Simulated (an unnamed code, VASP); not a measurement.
## Two plane-wave programs on Rh

```xyz
1
Lattice="0.0000 1.8466 1.8466 1.8466 0.0000 1.8466 1.8466 1.8466 0.0000" Properties=species:S:1:pos:R:3 pbc="T T T"
Rh    0.0000    0.0000    0.0000
```

Alike in both runs: task single point; functional RPBE; k mesh 23 × 23 × 23; occupations fermi-dirac, width 0.05 eV; collinear spin.

|  | VASP | unnamed code |
| --- | --- | --- |
| version | VASP 6.6.1 | unnamed code |
| potentials or method | VASP PAW PBE potentials, release 64 (Rh_pv) | plane waves (420 eV) with PAW, scalar-relativistic |
| plane-wave cutoff (eV) | 520 | 420 |
| valence electrons in the cell | 15 | 17 |

```csv
,VASP,unnamed code,unnamed code less VASP
net moment per atom (μB),0.00,0.00,-0.001
```

VASP's potentials were made for PBE, not for RPBE. The functional is the same, so the differences come from potentials, cutoffs and numerics. VASP's potentials hold 15 valence electrons a cell and the unnamed code's 17, so a difference there can come from the potentials and not from the codes. The unnamed code's warnings: seeded moment not kept.
